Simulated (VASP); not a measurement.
Set up this calculation in VASP 6.6.1, as the native input.

```
Task                   : single point
Functional             : PBE
Dispersion             : D3(BJ)
Potentials or basis    : VASP PAW PBE potentials, release 64 (Zr_sv, S)
Cutoff                 : 400 eV
k mesh                 : 9 × 9 × 1
Occupations            : gaussian, width 0.02 eV
Spin                   : no spin polarisation
Dipole correction      : yes
Further INCAR settings : ALGO = Normal; EDIFF = 1e-06; NBANDS = 19; NELMDL = -8
```

The structure of ZrS2 lies in POSCAR:

```
ZrS2
1.0
    3.5414302876      0.0000000000      0.0000000000
   -1.7707151438      3.0669685948      0.0000000000
    0.0000000000      0.0000000000     32.0000000000
Zr S
1 2
Direct
    0.0000000000      0.0000000000      0.5000000000
    0.3333333333      0.6666666667      0.5492405914
    0.3333333333      0.6666666667      0.4507594086
```

One way to write it, as run:

INCAR

```
SYSTEM = ZrS2
ALGO = Normal
DIPOL = 0.5 0.5 0.500
EDIFF = 1E-6
ENCUT = 400
GGA = PE
GGA_COMPAT = .False.
IDIPOL = 3
ISIF = 2
ISMEAR = 0
IVDW = 12
LASPH = .True.
LCHARG = .False.
LDIPOL = .True.
LREAL = .False.
LWAVE = .False.
NBANDS = 19
NELM = 120
NELMDL = -8
PREC = Accurate
SIGMA = 0.02
```

KPOINTS

```
k-points
0
Gamma
  9 9 1
  0 0 0
```

Potentials or basis: VASP PAW PBE potentials, release 64 (Zr_sv, S).

Run with:

```bash
$ cat potpaw_PBE.64/Zr_sv/POTCAR potpaw_PBE.64/S/POTCAR > POTCAR
$ mpirun -np 1 vasp_std > vasp.out
```

Results of the run:

The band gap on the k mesh is 1.03 eV (least direct gap 1.27 eV) and the dispersion energy per atom is -0.254 eV.

It took 81 s on 1 thread of Intel Xeon 8259CL, on a shared host, peak memory 0.36 GiB.
